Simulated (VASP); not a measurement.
# Ag (a cell with a defect) in VASP: single point with LDA

Aim: the single point of Ag (a cell with a defect) with LDA.

All numbers are computed with VASP 6.6.1; they aren't measurements. Logs are shortened: lines on timing, memory, paths and dates and some standing lists are left out, and cuts for length are marked.

### Step 1. The cell of the first run

The cell holds a defect, 15 atoms: a = 7.186 Å, b = 7.186 Å, c = 7.186 Å, α = 109.47°, β = 109.47°, γ = 109.47°.

### Step 2. Single point, LDA

Contents of INCAR:

```
SYSTEM = Ag
ALGO = Normal
EDIFF = 1E-6
ENCUT = 400
GGA_COMPAT = .FALSE.
ISIF = 2
ISMEAR = 1
LASPH = .TRUE.
LCHARG = .FALSE.
LREAL = .FALSE.
LWAVE = .FALSE.
NBANDS = 96
NELM = 120
PREC = Accurate
SIGMA = 0.1
```

Contents of KPOINTS:

```
k-points
0
G
  3 3 3
  0 0 0
```

Contents of POSCAR:

```
Ag
1.0
   -4.1487451000      4.1487451000      4.1487451000
    4.1487451000     -4.1487451000      4.1487451000
    4.1487451000      4.1487451000     -4.1487451000
Ag
15
Direct
    0.1238199500      0.2487006100      0.1243708000
   -0.0232849300      0.2487104200      0.7205328600
    0.0171104400      0.5000117400      0.4821586400
    0.0007234800      0.7489323700      0.2476302400
    0.2318033700     -0.0029021800      0.7651528800
    0.2737449700      0.2487121500      0.5279485500
    0.2488557400      0.7485718300     -0.0005751200
    0.4874738400     -0.0263986100      0.4856532300
    0.5276818600      0.2487152100      0.2716781300
    0.4834098600      0.5003179300      0.0167620400
    0.5005062100      0.7484935900      0.7474082900
    0.7657970800     -0.0025963100      0.2308534900
    0.7207145500      0.2487127700     -0.0255898000
    0.7625883100      0.5238292100      0.7607688800
    0.7489924700      0.7488483700      0.4995586700
```

Potentials or basis: VASP PAW LDA potentials, release 64 (Ag).

Launch:

```console
> cat potpaw_LDA.64/Ag/POTCAR > POTCAR
> mpirun -np 1 vasp_std > vasp.out
```

OUTCAR:

```text
SYSTEM = Ag
   EDIFF = 1E-6
   ENCUT = 400
   ISIF = 2
   ISMEAR = 1
   LASPH = .TRUE.
   LREAL = .FALSE.
   NELM = 120
   PREC = Accurate

 ion  position               nearest neighbor table
   1  0.124  0.249  0.124-  13 2.73   6 2.74   2 2.74   9 2.74   3 3.10  12 3.10   5 3.11  10 3.11

   2  0.977  0.249  0.721-   1 2.74   8 2.88  14 2.88   3 2.89  12 2.89   6 2.91   7 2.94  15 2.94
                            10 2.99   5 2.99  13 2.99
   3  0.017  0.500  0.482-  11 2.84   4 2.84   9 2.88   2 2.89   5 2.94  12 2.95  13 3.00   6 3.00
                            15 3.04   7 3.04   1 3.10  14 3.13
   4  0.001  0.749  0.248-  12 2.84   3 2.84   8 2.86  14 2.86   7 2.91   6 2.94  13 2.94  15 2.96
                            10 3.04   5 3.04
   5  0.232  0.997  0.765-   7 2.84  15 2.84   6 2.88  13 2.88   3 2.94  10 2.95   9 2.99   2 2.99
                            11 3.04   4 3.04   1 3.11   8 3.14
   6  0.274  0.249  0.528-   1 2.74   8 2.88  14 2.88  10 2.88   5 2.88   2 2.91   4 2.94  11 2.94
                             9 2.99   3 3.00  12 3.00
   7  0.249  0.749  0.999-   5 2.84  10 2.84   8 2.86  14 2.86   4 2.91   2 2.94   9 2.94  11 2.96
                            12 3.04   3 3.04
   8  0.487  0.974  0.486-   7 2.86  15 2.86   4 2.86  11 2.86  13 2.88   6 2.88   9 2.88   2 2.88
                            12 3.13   5 3.14  14 3.23
   9  0.528  0.249  0.272-   1 2.74   8 2.88  14 2.88  12 2.88   3 2.88  13 2.91  15 2.94   7 2.94
                            10 2.99   5 2.99   6 2.99
  10  0.483  0.500  0.017-  15 2.84   7 2.84   6 2.88  13 2.88  12 2.94   5 2.95   9 2.99   2 2.99
                             4 3.04  11 3.04   1 3.11  14 3.14
  11  0.501  0.748  0.747-   3 2.84  12 2.84  14 2.86   8 2.86  15 2.91   6 2.94  13 2.94   7 2.96
                             5 3.04  10 3.04
  12  0.766  0.997  0.231-   4 2.84  11 2.84   9 2.88   2 2.89  10 2.94   3 2.95  13 3.00   6 3.00
                             7 3.04  15 3.04   1 3.10   8 3.13
  13  0.721  0.249  0.974-   1 2.73   8 2.88  14 2.88  10 2.88   5 2.88   9 2.91  11 2.94   4 2.94
                             2 2.99   3 3.00  12 3.00
  14  0.763  0.524  0.761-  15 2.86   7 2.86  11 2.86   4 2.86  13 2.88   6 2.88   9 2.88   2 2.88
                             3 3.13  10 3.14   8 3.23
  15  0.749  0.749  0.500-  10 2.84   5 2.84  14 2.86   8 2.86  11 2.91   2 2.94   9 2.94   4 2.96
                             3 3.04  12 3.04

  LATTYP: Found a body centered cubic cell.
 ALAT       =     8.2974902000

  Lattice vectors:

 A1 = (  -4.1487451000,   4.1487451000,   4.1487451000)
 A2 = (   4.1487451000,  -4.1487451000,   4.1487451000)
 A3 = (   4.1487451000,   4.1487451000,  -4.1487451000)

Analysis of symmetry for initial positions (statically):
=====================================================================
 Subroutine PRICEL returns:
 Original cell was already a primitive cell.

 Routine SETGRP: Setting up the symmetry group for a
 body centered cubic supercell.

 Subroutine GETGRP returns: Found  1 space group operations
 (whereof  1 operations were pure point group operations)
 out of a pool of 48 trial point group operations.

The static configuration has the point symmetry C_1 .

Analysis of symmetry for dynamics (positions and initial velocities):
=====================================================================
 Subroutine PRICEL returns:
 Original cell was already a primitive cell.

 Routine SETGRP: Setting up the symmetry group for a
 body centered cubic supercell.

 Subroutine GETGRP returns: Found  1 space group operations
 (whereof  1 operations were pure point group operations)
 out of a pool of 48 trial point group operations.

The dynamic configuration has the point symmetry C_1 .

 Subroutine INISYM returns: Found  1 space group operations
 (whereof  1 operations are pure point group operations),
 and found     1 'primitive' translations

----------------------------------------------------------------------------------------

                                     Primitive cell

  volume of cell :     285.6342

  direct lattice vectors                    reciprocal lattice vectors
    -4.148745100  4.148745100  4.148745100     0.000000000  0.120518371  0.120518371
     4.148745100 -4.148745100  4.148745100     0.120518371  0.000000000  0.120518371
[... 63 lines left out ...]

 Found     14 irreducible k-points:

 Following reciprocal coordinates:
            Coordinates               Weight
  0.000000  0.000000  0.000000      1.000000
  0.333333  0.000000  0.000000      2.000000
  0.000000  0.333333  0.000000      2.000000
  0.000000  0.000000  0.333333      2.000000
  0.333333  0.000000 -0.333333      2.000000
  0.333333 -0.333333  0.000000      2.000000
  0.000000  0.333333 -0.333333      2.000000
  0.333333  0.333333  0.000000      2.000000
  0.000000  0.333333  0.333333      2.000000
  0.333333  0.000000  0.333333      2.000000
 -0.333333 -0.333333 -0.333333      2.000000
 -0.333333  0.333333  0.333333      2.000000
  0.333333 -0.333333  0.333333      2.000000
  0.333333  0.333333 -0.333333      2.000000
   k-points           NKPTS =     14   k-points in BZ     NKDIM =     14   number of bands    NBANDS=     96
   number of dos      NEDOS =    301   number of ions     NIONS =     15
   total plane-waves  NPLWV = 110592
   dimension x,y,z NGX =    48 NGY =   48 NGZ =   48
   dimension x,y,z NGXF=    96 NGYF=   96 NGZF=   96
   ions per type =              15
   NGX,Y,Z   is equivalent  to a cutoff of  11.10, 11.10, 11.10 a.u.
   NGXF,Y,Z  is equivalent  to a cutoff of  22.21, 22.21, 22.21 a.u.
 SYSTEM =  Ag
   PREC   = accura    normal or accurate (medium, high low for compatibility)
   ISTART =      0    job   : 0-new  1-cont  2-samecut
   ICHARG =      2    charge: 1-file 2-atom 10-const
   ISPIN  =      1    spin polarized calculation?
   LNONCOLLINEAR =      F non collinear calculations
   LSORBIT =      F    spin-orbit coupling
   LASPH  =      T    aspherical Exc in radial PAW
   ENCUT  =  400.0 eV  29.40 Ry    5.42 a.u.  11.72 11.72 11.72*2*pi/ulx,y,z
   NELM   =    120;   NELMIN=  2; NELMDL= -5     # of ELM steps
   EDIFF  = 0.1E-05   stopping-criterion for ELM
   LREAL  =      F    real-space projection
   EDIFFG = 0.1E-04   stopping-criterion for IOM
   NSW    =      0    number of steps for IOM
   IBRION =     -1    ionic relax: 0-MD 1-quasi-New 2-CG
   NFREE  =      0    steps in history (QN), initial steepest desc. (CG)
   ISIF   =      2    stress and relaxation
   ISYM   =      2    0-nonsym 1-usesym 2-fastsym
   POTIM  = 0.5000    time-step for ionic-motion
   TEBEG  =    0.0;   TEEND  =   0.0 temperature during run
   PSTRESS=    0.0 pullay stress
   NELECT =     165.0000    total number of electrons
   NUPDOWN=      -1.0000    fix difference up-down
   EMIN   =  10.00;   EMAX   =-10.00  energy-range for DOS
   EFERMI =   0.00;   METHOD = LEGACY
   ISMEAR =     1;   SIGMA  =   0.10  broadening in eV -4-tet -1-fermi 0-gaus
   EFERMI_NEDOS =   21; number of points for ismear=-14 and -15
   IALGO  =     38    algorithm
   IMIX   =      4    mixing-type and parameters
     AMIX     =   0.40;   BMIX     =  1.00
     AMIX_MAG =   1.60;   BMIX_MAG =  1.00
  volume/ion in A,a.u.               =      19.04       128.50
  Fermi-wavevector in a.u.,A,eV,Ry     =   1.363430  2.576508 25.292419  1.858940
  Thomas-Fermi vector in A             =   2.489833
   LORBIT       =      0    0 simple, 1 ext, 2 COOP (PROOUT), +10 PAW based schemes
   GGA     = CA    functional components
   LHFCALC =     F    Hartree Fock is set to
   AEXX    =    0.0000 exact exchange contribution
   IVDW    =     0    specifies the selected vdW correction
   LEPSILON=     F    determine dielectric tensor
   LRPA    =     F    only Hartree local field effects (RPA)
 non-spin polarized calculation
 Methfessel and Paxton  Order N= 1 SIGMA  =   0.10
  energy-cutoff  :      400.00
  volume of cell :      285.63
 maximum number of plane-waves:      5233
   NGX = 23   NGY = 23   NGZ = 23

 number of electron     165.0000019 magnetization

 Free energy of the ion-electron system (eV)
  ---------------------------------------------------
  ext. energy  EPLUGINS =         0.00000000
  ---------------------------------------------------
  free energy    TOTEN  =       -53.56577524 eV

  energy without entropy =      -53.54898658  energy(sigma->0) =      -53.56017902

 E-fermi :   6.6189     XC(G=0): -11.8928

 val. band max:        6.5875008010   @ k =   0.3333   0.0000  -0.3333
 cond. band min:       6.6235176446   @ k =   0.0000   0.0000   0.3333
 fundamental gap:      0.0360168436
 Fermi energy:         6.6188762159

 k-point     1 :       0.0000    0.0000    0.0000
  band No.  band energies     occupation
      1      -0.4513      2.00000
      2       0.7756      2.00000
      3       0.7947      2.00000
      4       0.9371      2.00000
      5       0.9573      2.00000
      6       0.9884      2.00000
[... 1347 lines left out ...]
     93      10.9966      0.00000
     94      11.2558      0.00000
 [bands above 94 left out]

------------------------ aborting loop because EDIFF is reached ----------------------------------------

  FORCE on cell =-STRESS in cart. coord.  units (eV):
  Direction    XX          YY          ZZ          XY          YZ          ZX
  --------------------------------------------------------------------------------------
  -------------------------------------------------------------------------------------
  Total      -20.5807398    -17.2903978    -20.5807124     -0.0138071      0.0138929      0.0484577
  in kB     -115.4413283    -96.9851673   -115.4411748     -0.0774467      0.0779278      0.2718086
  external PRESSURE =    -109.2892234 kB  Pullay stress =       0.0000000 kB

 VOLUME and BASIS-vectors are now :
 -----------------------------------------------------------------------------
  energy-cutoff  :      400.00
  volume of cell :      285.63
      direct lattice vectors                 reciprocal lattice vectors
    -4.148745100  4.148745100  4.148745100     0.000000000  0.120518371  0.120518371
     4.148745100 -4.148745100  4.148745100     0.120518371  0.000000000  0.120518371
     4.148745100  4.148745100 -4.148745100     0.120518371  0.120518371  0.000000000

 POSITION                                       TOTAL-FORCE (eV/Angst)
 -----------------------------------------------------------------------------------
      1.03408     -0.00212      1.02951        -0.003065      0.006774      0.003085
     -0.03100      6.00961      2.09467        -0.005716     -0.006065      0.005747
      4.00379     -0.00308      0.14505         0.020038      0.001053     -0.056184
      4.13148     -2.07677      2.08278         0.064290      0.000393     -0.066909
      6.34944     -0.00059      1.92397        -0.024551     -0.000121      0.057314
      2.08647      2.29418     -0.02278         0.004993     -0.002296     -0.004972
      6.21955      2.07316     -0.00829        -0.064978     -0.000654      0.065769
      4.03167     -0.00197      4.04678         0.078721      0.000737      0.075091
     -0.03024      2.28448      2.09395        -0.006352      0.003775      0.006343
      0.13969     -0.00061      4.01169        -0.057383     -0.000098      0.024460
      4.12964      2.07197      2.08098         0.066939      0.000382     -0.064289
      1.91863     -0.00312      6.35732         0.056177      0.001138     -0.020025
      2.08436      6.00079     -0.02067         0.011722     -0.005173     -0.011695
      2.16569      4.14679      2.18078        -0.075218      0.000761     -0.078842
      2.07194      2.07314      4.14162        -0.065615     -0.000608      0.065108
 -----------------------------------------------------------------------------------
    total drift:                                0.000526      0.000103      0.000415

  FREE ENERGIE OF THE ION-ELECTRON SYSTEM (eV)
  ---------------------------------------------------
  free  energy   TOTEN  =       -53.5657752406 eV

  energy  without entropy=      -53.5489865835  energy(sigma->0) =      -53.56017902
```

Wall time 5.6 min (1 thread of Oxide Virtual Turin-like, shared host); peak memory 0.3 GiB.

What came out:

| Item | Value |
| --- | --- |
| Free energy | -53.5658 eV |
| Pressure | -10.9 GPa |
| Largest force | 0.109 eV/Å |
| Band gap on the k mesh | zero (an odd number of electrons rules out a gap without spin polarisation) |

Forces on the atoms (eV/Å):
```
Ag  -0.003  0.007  0.003
Ag  -0.006 -0.006  0.006
Ag   0.020  0.001 -0.056
Ag   0.064  0.000 -0.067
Ag  -0.025  0.000  0.057
Ag   0.005 -0.002 -0.005
Ag  -0.065 -0.001  0.066
Ag   0.079  0.001  0.075
Ag  -0.006  0.004  0.006
Ag  -0.057  0.000  0.024
Ag   0.067  0.000 -0.064
Ag   0.056  0.001 -0.020
Ag   0.012 -0.005 -0.012
Ag  -0.075  0.001 -0.079
Ag  -0.066 -0.001  0.065
```

Stress tensor (GPa, compression positive):
```
-11.54  -0.01   0.03
 -0.01  -9.70   0.01
  0.03   0.01 -11.54
```

The gap in the log of VASP goes by the Fermi energy; the results here count the filled bands.